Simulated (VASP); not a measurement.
Input of a VASP 6.6.1 run:

INCAR

```
SYSTEM = Sn3Te
  PREC = Accurate
  ENCUT = 500
  EDIFF = 1E-7
  ISMEAR = 1
  SIGMA = 0.1
  LREAL = .FALSE.
  LASPH = .TRUE.
  NELM = 120
  ALGO = Normal
  ISIF = 3
  LWAVE = .FALSE.
  LCHARG = .FALSE.
  GGA = PE
  IBRION = 2
  NSW = 80
  EDIFFG = -0.01
  GGA_COMPAT = .FALSE.
  NELMIN = 4
```

Contents of KPOINTS:

```
regular mesh
0
G
  5 5 5
  0 0 0
```

POSCAR

```
Sn3Te
1.0
    4.8656220000      0.0000000000      0.0000000000
    0.0000000000      4.8656220000      0.0000000000
    0.0000000000      0.0000000000      4.8656220000
Sn Te
3 1
Direct
    0.5000000000      0.5000000000      0.0000000000
    0.5000000000      0.0000000000      0.5000000000
    0.0000000000      0.5000000000      0.5000000000
    0.0000000000      0.0000000000      0.0000000000
```

Potentials or basis: VASP PAW PBE potentials, release 64 (Sn_d, Te).

Launch:

```bash
$ cat potpaw_PBE.64/Sn_d/POTCAR potpaw_PBE.64/Te/POTCAR > POTCAR
$ mpirun -np 1 vasp_std > vasp.out
```

(1) What does it give for the relaxed cell?

(2) What does it give for the band gap on the k mesh?

(3) Estimate the relaxed volume.

## Answers

(1) a = 4.895 Å, b = 4.895 Å, c = 4.895 Å, α = 90.00°, β = 90.00°, γ = 90.00°.

(2) zero (bands 24 and 25 overlap by 1.97 eV).

(3) 29.32 Å³/atom.

Caveat: spin-orbit coupling is left out, which moves the levels of the heavy elements.

Time and hardware: the PBE cell relaxation behind this (4 atoms in its input) took 81 s on one MPI rank of Intel Xeon (Emerald Rapids). The host was shared with other jobs, which can slow a run.
